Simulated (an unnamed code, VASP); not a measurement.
## One calculation of MoS2, two programs

```
CELL_PARAMETERS angstrom
1.58920 -2.75262 -0.02849
-4.77864 -2.75951 0.00680
0.09823 -0.13250 -18.84001
ATOMIC_POSITIONS crystal
Mo 0.99997 0.66662 0.00000
Mo 0.49999 0.16662 0.00000
S 0.49131 0.50066 0.08295
S 0.99134 0.00065 0.08295
S 0.50868 0.49938 0.91705
S 0.00871 0.99939 0.91705
```

Change from the starting cell: cell x2, atoms moved at random (sigma 0.15 Å) and cell strained at random (1.5 %), then relaxed without symmetry.

Alike in both runs: functional PBE; k mesh 4 × 4 × 1; occupations gaussian, width 0.1 eV; no spin polarisation.

The unnamed code relaxed the structure, and its values are those at the end. VASP's run is a single point on that final structure, the one shown.

```csv
,VASP,unnamed code
version,VASP 6.6.1,unnamed code
potentials or method,"VASP PAW PBE potentials, release 64 (Mo_sv, S)","scalar-relativistic, plane waves, PAW"
plane-wave cutoff (eV),520,420
valence electrons in the cell,52,52
```

The unnamed code gave:

| Quantity | Value |
| --- | --- |
| gap on the k mesh at the Fermi level (eV) | 1.85 |
| least direct gap on the mesh (eV) | 1.99 |

Q: What did VASP give for the same quantities?

A: gap on the k mesh at the Fermi level (eV): 1.86; least direct gap on the mesh (eV): 1.99.

With one functional, cell and mesh, what is left measures potentials, basis and numerics.

The k mesh is coarse, so the values compare programs but aren't converged.

Cost of the runs:

|  | unnamed code | VASP |
| --- | --- | --- |
| wall time | 67 s | not given |
| run on | 1 thread | 1 core |
| processor | Intel Xeon at 2.7 GHz | Intel Xeon Platinum 8488C (Sapphire Rapids) |
| launch command | `dft run input.yaml --threads 1 --pin off --max-ram 2560MiB --backend cpu --events-out ev --progress --plain --runs-dir out` | `mpirun -np 1 vasp_std > vasp.out` |

Each run was timed once on a shared host, so it is rough. The unnamed code's time covers its whole relaxation, of 6 steps. The unnamed code was a development build.
